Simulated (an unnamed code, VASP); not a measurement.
One calculation of BP, two programs

The input INCAR:

```
SYSTEM = BP
ALGO = Normal
EDIFF = 1E-6
ENCUT = 500
GGA_COMPAT = .FALSE.
ISIF = 2
ISMEAR = 0
LASPH = .TRUE.
LCHARG = .FALSE.
LREAL = .FALSE.
LWAVE = .FALSE.
NBANDS = 11
NELM = 120
PREC = Accurate
SIGMA = 0.02
```

The input KPOINTS:

```
k-points
0
G
  10 10 10
  0 0 0
```

Contents of POSCAR:

```
BP
1.0
    0.0000000000      2.2453789957      2.2453789957
    2.2453789957      0.0000000000      2.2453789957
    2.2453789957      2.2453789957      0.0000000000
B P
1 1
Direct
    0.0000000000      0.0000000000      0.0000000000
    0.2500000000      0.2500000000      0.2500000000
```

Input for the unnamed code:

```yaml
crystal:
  lattice:
    - [0.0, 2.2453789957, 2.2453789957]
    - [2.2453789957, 0.0, 2.2453789957]
    - [2.2453789957, 2.2453789957, 0.0]
  atoms:
    - { symbol: B, position: [0.0, 0.0, 0.0] }
    - { symbol: P, position: [0.25, 0.25, 0.25] }
basis:
  ecutwfc: 420
kpoints:
  mp_grid: { grid: [10, 10, 10] }
  band_path:
    path:
      - [[0.0, 0.0, 0.0], [-0.5, -0.5, 0.0], [-0.375, -0.375, 0.25]]
      - [[-0.375, 0.0, 0.375], [0.0, 0.0, 0.0], [0.0, 0.0, 0.5], [-0.5, -0.25, 0.25], [-0.5, -0.5, 0.0]]
    npoints: 10
hamiltonian:
  xc: lda
  pseudopotentials: { kind: paw, paw: { folder: soft_1 } }
scf:
  occupations: { method: gaussian, width: 0.02 }
  n_extra_bands: 7
output:
  forces: true
  stress: true
  eigenvalues: true
```

Alike in both runs: task single point; functional LDA; k mesh 10 × 10 × 10; occupations gaussian, width 0.02 eV; no spin polarisation.

```csv
,VASP,unnamed code
version,VASP 6.6.1,unnamed code
potentials or method,"VASP PAW LDA potentials, release 64 (B, P), cutoff 500 eV","scalar-relativistic, plane waves, PAW"
valence electrons in the cell,8,8
```

|  | VASP | unnamed code | unnamed code less VASP |
| --- | --- | --- | --- |
| gap on the k mesh at the Fermi level (eV) | 1.15 | 1.15 | -0.001 |
| least direct gap on the mesh (eV) | 3.43 | 3.43 | -0.003 |
| pressure (GPa) | -0.1 | 0.0 | +0.12 |

LDA's correlation is that of Perdew and Zunger in VASP and of Perdew and Wang (1992) in the unnamed code.

Run times:

|  | unnamed code | VASP |
| --- | --- | --- |
| wall time | 0.3 s | not given |
| run on | 4 threads | 1 core |
| processor | AMD EPYC 9R45 (Zen 5) | Intel Xeon 8259CL |
| launch command | `dft run input.yaml --threads 4 --pin off --max-ram 10240MiB --backend cpu --events-out ev --progress --plain --runs-dir out` | `mpirun -np 1 vasp_std > vasp.out` |

Each time is that of a single run on a host shared with other jobs, which can slow it. A run may also have computed things that aren't shown. The unnamed code was a development build. These times show the scale of the cost.
